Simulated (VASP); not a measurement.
# Ge (Pm-3m) in VASP: notebook

Ge is run at these levels: PBEsol; tasks: single point, relaxation of cell and atoms.

Program: VASP 6.6.1. These are calculated values, not measurements. Logs are shortened: lines on timing, memory, paths and dates and some standing lists are left out, and cuts for length are marked.

**1. The cell of the first run**

It takes space group Pm-3m (No. 221, cubic). The conventional cell has a = 2.263 Å, b = 2.263 Å, c = 2.263 Å, α = 90.00°, β = 90.00°, γ = 90.00°. Ge (site symmetry m-3m) has 6 Ge at 2.26 Å within 3.0 Å.

This isn't the form of Ge at room conditions, which is diamond.

**2. Single point, PBEsol**

INCAR

```
SYSTEM = Ge
PREC = Accurate ; ENCUT = 520
EDIFF = 1E-7 ; ISMEAR = -1
SIGMA = 0.08 ; LREAL = .FALSE.
LASPH = .TRUE. ; NELM = 80
ALGO = Normal ; ISIF = 2
LWAVE = .FALSE. ; LCHARG = .FALSE.
GGA = PS ; NBANDS = 13
```

KPOINTS

```
regular mesh
0
G
  16 16 16
  0 0 0
```

POSCAR

```
Ge
1.0
    2.2627591150      0.0000000000      0.0000000000
    0.0000000000      2.2627591150      0.0000000000
    0.0000000000      0.0000000000      2.2627591150
Ge
1
Direct
    0.0000000000      0.0000000000      0.0000000000
```

Potentials or basis: VASP PAW PBE potentials, release 64 (Ge_d).

Command:

```
$ cat potpaw_PBE.64/Ge_d/POTCAR > POTCAR
$ mpirun -np 1 vasp_std > vasp.out
```

OUTCAR:

```text
SYSTEM = Ge
   PREC = Accurate
   ENCUT = 520
   EDIFF = 1E-7
   ISMEAR = -1
   LREAL = .FALSE.
   LASPH = .TRUE.
   NELM = 80
   ISIF = 2
   GGA = PS

 ion  position               nearest neighbor table
   1  0.000  0.000  0.000-

  LATTYP: Found a simple cubic cell.
 ALAT       =     2.2627591150

  Lattice vectors:

 A1 = (   2.2627591150,   0.0000000000,   0.0000000000)
 A2 = (   0.0000000000,   2.2627591150,   0.0000000000)
 A3 = (   0.0000000000,   0.0000000000,   2.2627591150)

Analysis of symmetry for initial positions (statically):
=====================================================================
 Subroutine PRICEL returns:
 Original cell was already a primitive cell.

 Routine SETGRP: Setting up the symmetry group for a
 simple cubic supercell.

 Subroutine GETGRP returns: Found 48 space group operations
 (whereof 48 operations were pure point group operations)
 out of a pool of 48 trial point group operations.

The static configuration has the point symmetry O_h .

Analysis of symmetry for dynamics (positions and initial velocities):
=====================================================================
 Subroutine PRICEL returns:
 Original cell was already a primitive cell.

 Routine SETGRP: Setting up the symmetry group for a
 simple cubic supercell.

 Subroutine GETGRP returns: Found 48 space group operations
 (whereof 48 operations were pure point group operations)
 out of a pool of 48 trial point group operations.

The dynamic configuration has the point symmetry O_h .

 Subroutine INISYM returns: Found 48 space group operations
 (whereof 48 operations are pure point group operations),
 and found     1 'primitive' translations

----------------------------------------------------------------------------------------

                                     Primitive cell

  volume of cell :      11.5855

  direct lattice vectors                    reciprocal lattice vectors
     2.262759115  0.000000000  0.000000000     0.441938337  0.000000000  0.000000000
     0.000000000  2.262759115  0.000000000     0.000000000  0.441938337  0.000000000
     0.000000000  0.000000000  2.262759115     0.000000000  0.000000000  0.441938337

  length of vectors
     2.262759115  2.262759115  2.262759115     0.441938337  0.441938337  0.441938337

  position of ions in fractional coordinates (direct lattice)
     0.000000000  0.000000000  0.000000000

  ion indices of the primitive-cell ions
   primitive index   ion index
                 1           1

----------------------------------------------------------------------------------------

 KPOINTS: regular mesh

Automatic generation of k-mesh.
 Grid dimensions read from file:
 generate k-points for:   16   16   16

 Generating k-lattice:

  Cartesian coordinates                     Fractional coordinates (reciprocal lattice)
     0.027621146  0.000000000  0.000000000     0.062500000  0.000000000  0.000000000
     0.000000000  0.027621146  0.000000000     0.000000000  0.062500000  0.000000000
     0.000000000  0.000000000  0.027621146     0.000000000  0.000000000  0.062500000

  Length of vectors
     0.027621146  0.027621146  0.027621146

  Shift w.r.t. Gamma in fractional coordinates (k-lattice)
     0.000000000  0.000000000  0.000000000

 Subroutine IBZKPT returns following result:
 ===========================================

 Found    165 irreducible k-points:

 Following reciprocal coordinates:
            Coordinates               Weight
  0.000000  0.000000  0.000000      1.000000
  0.062500  0.000000  0.000000      6.000000
  0.125000  0.000000  0.000000      6.000000
  0.187500  0.000000  0.000000      6.000000
  0.250000  0.000000  0.000000      6.000000
  0.312500  0.000000  0.000000      6.000000
[... 16 lines left out ...]
  0.437500  0.125000  0.000000     24.000000
  0.500000  0.125000  0.000000     12.000000
 [... further k-points ...]
   k-points           NKPTS =    165   k-points in BZ     NKDIM =    165   number of bands    NBANDS=     13
   number of dos      NEDOS =    301   number of ions     NIONS =      1
   total plane-waves  NPLWV =   5832
   dimension x,y,z NGX =    18 NGY =   18 NGZ =   18
   dimension x,y,z NGXF=    36 NGYF=   36 NGZF=   36
   ions per type =               1
   NGX,Y,Z   is equivalent  to a cutoff of  13.22, 13.22, 13.22 a.u.
   NGXF,Y,Z  is equivalent  to a cutoff of  26.45, 26.45, 26.45 a.u.
 SYSTEM =  Ge
   PREC   = accura    normal or accurate (medium, high low for compatibility)
   ISTART =      0    job   : 0-new  1-cont  2-samecut
   ICHARG =      2    charge: 1-file 2-atom 10-const
   ISPIN  =      1    spin polarized calculation?
   LNONCOLLINEAR =      F non collinear calculations
   LSORBIT =      F    spin-orbit coupling
   LASPH  =      T    aspherical Exc in radial PAW
   ENCUT  =  520.0 eV  38.22 Ry    6.18 a.u.   4.21  4.21  4.21*2*pi/ulx,y,z
   NELM   =     80;   NELMIN=  2; NELMDL= -5     # of ELM steps
   EDIFF  = 0.1E-06   stopping-criterion for ELM
   LREAL  =      F    real-space projection
   EDIFFG = 0.1E-05   stopping-criterion for IOM
   NSW    =      0    number of steps for IOM
   IBRION =     -1    ionic relax: 0-MD 1-quasi-New 2-CG
   NFREE  =      0    steps in history (QN), initial steepest desc. (CG)
   ISIF   =      2    stress and relaxation
   ISYM   =      2    0-nonsym 1-usesym 2-fastsym
   POTIM  = 0.5000    time-step for ionic-motion
   TEBEG  =    0.0;   TEEND  =   0.0 temperature during run
   PSTRESS=    0.0 pullay stress
   NELECT =      14.0000    total number of electrons
   NUPDOWN=      -1.0000    fix difference up-down
   EMIN   =  10.00;   EMAX   =-10.00  energy-range for DOS
   EFERMI =   0.00;   METHOD = LEGACY
   ISMEAR =    -1;   SIGMA  =   0.08  broadening in eV -4-tet -1-fermi 0-gaus
   EFERMI_NEDOS =   21; number of points for ismear=-14 and -15
   IALGO  =     38    algorithm
   IMIX   =      4    mixing-type and parameters
     AMIX     =   0.40;   BMIX     =  1.00
     AMIX_MAG =   1.60;   BMIX_MAG =  1.00
  volume/ion in A,a.u.               =      11.59        78.18
  Fermi-wavevector in a.u.,A,eV,Ry     =   1.743730  3.295171 41.369787  3.040594
  Thomas-Fermi vector in A             =   2.815746
   LORBIT       =      0    0 simple, 1 ext, 2 COOP (PROOUT), +10 PAW based schemes
   GGA     = PS    functional components
   LHFCALC =     F    Hartree Fock is set to
   AEXX    =    0.0000 exact exchange contribution
   IVDW    =     0    specifies the selected vdW correction
   LEPSILON=     F    determine dielectric tensor
   LRPA    =     F    only Hartree local field effects (RPA)
 non-spin polarized calculation
  energy-cutoff  :      520.00
  volume of cell :       11.59
 maximum number of plane-waves:       320
 NGX is ok and might be reduce to    18

 number of electron      13.9999990 magnetization

 Free energy of the ion-electron system (eV)
  ---------------------------------------------------
  ext. energy  EPLUGINS =         0.00000000
  ---------------------------------------------------
  free energy    TOTEN  =        -2.97756805 eV

  energy without entropy =       -2.97037032  energy(sigma->0) =       -2.97396918

 E-fermi :  13.1967     XC(G=0): -14.0435

 val. band max:       13.1884846329   @ k =   0.5000   0.4375   0.3125
 cond. band min:      13.2035821920   @ k =   0.5000   0.3750   0.0000
 fundamental gap:      0.0150975591
 Fermi energy:        13.1967279294

 k-point     1 :       0.0000    0.0000    0.0000
  band No.  band energies     occupation
      1     -12.8130      2.00000
      2     -12.8130      2.00000
      3     -11.7725      2.00000
      4     -11.7725      2.00000
      5     -11.7725      2.00000
      6      -5.3248      2.00000
      7      22.8907      0.00000
      8      22.8907      0.00000
      9      22.8907      0.00000
     10      25.7069      0.00000
     11      25.7069      0.00000
     12      31.9744      0.00000
     13      49.3081      0.00000

 k-point     2 :       0.0625    0.0000    0.0000
  band No.  band energies     occupation
      1     -12.8099      2.00000
      2     -12.7864      2.00000
      3     -11.7836      2.00000
      4     -11.7836      2.00000
      5     -11.7716      2.00000
      6      -5.2080      2.00000
      7      20.8237      0.00000
      8      23.0197      0.00000
      9      23.0197      0.00000
     10      25.7975      0.00000
     11      27.4338      0.00000
     12      32.5614      0.00000
     13      47.6986      0.00000

 k-point     3 :       0.1250    0.0000    0.0000
  band No.  band energies     occupation
      1     -12.8012      2.00000
      2     -12.7111      2.00000
      3     -11.8149      2.00000
      4     -11.8149      2.00000
      5     -11.7689      2.00000
      6      -4.8557      2.00000
      7      17.8093      0.00000
      8      23.4031      0.00000
      9      23.4031      0.00000
     10      26.0701      0.00000
     11      29.1196      0.00000
     12      34.6224      0.00000
     13      45.0087      0.00000
[... 305 lines left out ...]
 k-point    23 :       0.4375    0.1250    0.0000
  band No.  band energies     occupation
      1     -12.6623      2.00000
      2     -12.1242      2.00000
      3     -12.1110      2.00000
      4     -12.0407      2.00000
      5     -11.7889      2.00000
      6       0.9657      2.00000
      7       5.0677      2.00000
      8      23.1845      0.00000
      9      27.7119      0.00000
     10      28.7221      0.00000
     11      32.1770      0.00000
     12      35.0289      0.00000
     13      35.3126      0.00000

 k-point    24 :       0.5000    0.1250    0.0000
  band No.  band energies     occupation
      1     -12.6591      2.00000
      2     -12.1361      2.00000
      3     -12.0864      2.00000
      4     -12.0513      2.00000
      5     -11.7879      2.00000
      6       2.2244      2.00000
      7       3.5801      2.00000
      8      23.9101      0.00000
      9      26.8156      0.00000
     10      29.2569      0.00000
     11      32.9395      0.00000
     12      34.2163      0.00000
     13      34.5768      0.00000

 [... further k-points ...]

------------------------ aborting loop because EDIFF is reached ----------------------------------------

  FORCE on cell =-STRESS in cart. coord.  units (eV):
  Direction    XX          YY          ZZ          XY          YZ          ZX
  --------------------------------------------------------------------------------------
  -------------------------------------------------------------------------------------
  Total        8.7110700      8.7110700      8.7110700      0.0000000     -0.0000000     -0.0000000
  in kB     1204.6672835   1204.6672835   1204.6672835      0.0000000     -0.0000000     -0.0000000
  external PRESSURE =    1204.6672835 kB  Pullay stress =       0.0000000 kB

 VOLUME and BASIS-vectors are now :
 -----------------------------------------------------------------------------
  energy-cutoff  :      520.00
  volume of cell :       11.59
      direct lattice vectors                 reciprocal lattice vectors
     2.262759115  0.000000000  0.000000000     0.441938337  0.000000000  0.000000000
     0.000000000  2.262759115  0.000000000     0.000000000  0.441938337  0.000000000
     0.000000000  0.000000000  2.262759115     0.000000000  0.000000000  0.441938337

 POSITION                                       TOTAL-FORCE (eV/Angst)
 -----------------------------------------------------------------------------------
      0.00000      0.00000      0.00000         0.000000      0.000000      0.000000
 -----------------------------------------------------------------------------------
    total drift:                                0.000000      0.000000      0.000000

  FREE ENERGIE OF THE ION-ELECTRON SYSTEM (eV)
  ---------------------------------------------------
  free  energy   TOTEN  =        -2.9775680461 eV

  energy  without entropy=       -2.9703703180  energy(sigma->0) =       -2.97396918
```

It took 11 s on 1 thread of Intel Xeon 8481C, shared host; peak memory 0.14 GiB.

What came out:

| Property | Result |
| --- | --- |
| Free energy | -2.9776 eV |
| Pressure | 120.5 GPa |
| Band gap on the k mesh | zero (bands 7 and 8 overlap by 13.34 eV) |

Caveat: the cell stands under pressure; the PAW data sets were made with another functional, which shifts forces and pressure a little.

**3. Relaxation of cell and atoms, PBEsol, target pressure 120 GPa, at which the enthalpy is minimised**

INCAR

```
  ALGO = Normal
  EDIFF = 1E-6
  EDIFFG = -0.005
  ENCUT = 600
  GGA = PS
  IBRION = 2
  ISIF = 3
  ISMEAR = -1
  LASPH = T
  LCHARG = F
  LREAL = F
  LWAVE = F
  NELM = 100
  NSW = 32
  PREC = Accurate
  PSTRESS = 1200.0
  SIGMA = 0.08
```

KPOINTS

```
k-points
0
Gamma
  16 16 16
```

POSCAR is that of step 2.

Potentials or basis: VASP PAW PBE potentials, release 64 (Ge_d).

Command:

```
$ cat potpaw_PBE.64/Ge_d/POTCAR > POTCAR
$ mpirun -np 1 vasp_std > vasp.out
```

Wall time 36 s (1 thread of Intel Xeon 8481C, shared host); peak memory 0.14 GiB.

It converged, with:

| Property | Result |
| --- | --- |
| Free energy | -2.9840 eV |
| Relaxed volume | 11.59 Å³/atom |
| Relaxed cell | a = 2.263 Å, b = 2.263 Å, c = 2.263 Å, α = 90.00°, β = 90.00°, γ = 90.00° |
| Space group after relaxing (to 0.1 Å) | Pm-3m (No. 221) |
| Energy change on relaxing (the run minimises the enthalpy) | -6.4 meV/atom |
| Ionic steps | 3 |
| Pressure after relaxing | 120.0 GPa |
| Band gap on the k mesh | zero (bands 7 and 8 overlap by 13.33 eV) |

Step by step:
| step | energy change (eV) | largest force (eV/Å) | pressure (GPa) | volume (Å³) |
| --- | --- | --- | --- | --- |
| 1 | 0.0000 | 0.0000 | 120.30 | 11.59 |
| 2 | -0.0274 | 0.0000 | 119.01 | 11.62 |
| 3 | -0.0064 | 0.0000 | 119.98 | 11.59 |

Final structure:
```
CELL_PARAMETERS angstrom
2.26331 0.00000 0.00000
0.00000 2.26331 0.00000
0.00000 0.00000 2.26331
ATOMIC_POSITIONS crystal
Ge 0.00000 0.00000 0.00000
```

Levels at points of the mesh, in eV from the Fermi level:
```tsv
k point	band 4	band 5	band 6	band 7	band 8	band 9	band 10	band 11
(0.00, 0.00, 0.00)	-24.97	-24.97	-18.51	9.69	9.69	9.69	12.51	12.51
(0.50, 0.00, 0.00)	-25.25	-24.94	-11.38	-10.10	15.49	15.49	17.93	19.24
(0.50, 0.50, 0.00)	-25.21	-24.70	-4.82	-4.82	-3.64	1.42	22.12	24.36
(0.50, 0.50, 0.50)	-24.68	-24.68	0.39	0.39	0.39	6.75	7.13	7.13
```

Caveat: the cell is relaxed towards a set pressure, so the run minimises the enthalpy, not the energy; the PAW data sets were made with another functional, which shifts forces and pressure a little.

**4. Relaxation of cell and atoms, PBEsol, target pressure 120 GPa, at which the enthalpy is minimised**

This run uses another cell than the first one, of 11.31 Å³/atom.

INCAR

```
PREC = Accurate
ENCUT = 600
EDIFF = 1E-7
ISMEAR = -1
SIGMA = 0.08
LREAL = False
LASPH = True
NELM = 80
ALGO = Normal
ISIF = 3
LWAVE = False
LCHARG = False
GGA = PS
IBRION = 2
NSW = 60
EDIFFG = -0.005
PSTRESS = 1200.0
```

KPOINTS

```
Automatic mesh
0
Gamma
  16 16 16
```

POSCAR

```
Ge
1.0
    2.2444013438      0.0000000000      0.0000000000
    0.0000000000      2.2444013438      0.0000000000
    0.0000000000      0.0000000000      2.2444013438
Ge
1
Direct
    0.0000000000      0.0000000000      0.0000000000
```

Command:

```
$ cat potpaw_PBE.64/Ge_d/POTCAR > POTCAR
$ mpirun -np 1 vasp_std > vasp.out
```

It took 69 s on 1 thread of Intel Xeon 8481C, shared host; peak memory 0.15 GiB.

It converged, with:

```yaml
Free_energy: -2.9873 eV
Relaxed_volume: 11.60 Å³/atom
Relaxed_cell: a = 2.264 Å, b = 2.264 Å, c = 2.264 Å, α = 90.00°, β = 90.00°, γ = 90.00°
Space_group_after_relaxing_to_0.1_Å: Pm-3m (No. 221)
Energy_change_on_relaxing_the_run_minimises_the_enthalpy: -231.2 meV/atom
Ionic_steps: 5
Pressure_after_relaxing: 119.9 GPa
Band_gap_on_the_k_mesh: zero (bands 7 and 8 overlap by 13.33 eV)
```

The path:
```tsv
step	energy change (eV)	largest force (eV/Å)	pressure (GPa)	volume (Å³)
1	0.0000	0.0000	133.53	11.31
2	-1.0237	0.0000	72.95	12.94
3	-0.2419	0.0000	119.08	11.61
4	-0.2269	0.0000	120.15	11.59
5	-0.2312	0.0000	119.95	11.60
```

Final structure:
```
CELL_PARAMETERS angstrom
2.26360 0.00000 0.00000
0.00000 2.26360 0.00000
0.00000 0.00000 2.26360
ATOMIC_POSITIONS crystal
Ge 0.00000 0.00000 0.00000
```

Levels at points of the mesh, in eV from the Fermi level:
```tsv
k point	band 3	band 4	band 5	band 6	band 7	band 8	band 9	band 10	band 11
(0.00, 0.00, 0.00)	-24.97	-24.97	-24.97	-18.51	9.69	9.69	9.69	12.50	12.50
(0.50, 0.00, 0.00)	-25.25	-25.25	-24.94	-11.38	-10.10	15.49	15.49	17.93	19.23
(0.50, 0.50, 0.00)	-25.21	-25.21	-24.70	-4.82	-4.82	-3.64	1.42	22.11	24.36
(0.50, 0.50, 0.50)	-25.65	-24.68	-24.68	0.39	0.39	0.39	6.75	7.13	7.13
```

Caveat: the cell is relaxed towards a set pressure, so the run minimises the enthalpy, not the energy; the PAW data sets were made with another functional, which shifts forces and pressure a little.

**5. Summary**

| task | cell | cutoff (eV) | gap on the mesh (eV) | pressure (GPa) |
| --- | --- | --- | --- | --- |
| single point | a = 2.263 Å, 1 atom | 520 | none | 120.5 |
| relaxation of cell and atoms | relaxed to 120 GPa from a = 2.263 Å, 1 atom | 600 | none | 120.0 |
| relaxation of cell and atoms | relaxed to 120 GPa from a = 2.244 Å, 1 atom | 600 | none | 119.9 |

Alike in all rows: level PBEsol; potentials or basis VASP PAW PBE potentials, release 64 (Ge_d); no spin polarisation; k mesh 16 × 16 × 16; smearing fermi-dirac 0.08 eV.

Caveats: the PAW data sets were made with another functional, which shifts forces and pressure a little; the cell is relaxed towards a set pressure, so the run minimises the enthalpy, not the energy (at least some runs); the cell stands under pressure (at least some runs).

Total energies depend on the potentials used, so only differences within one code and one set of settings carry meaning.
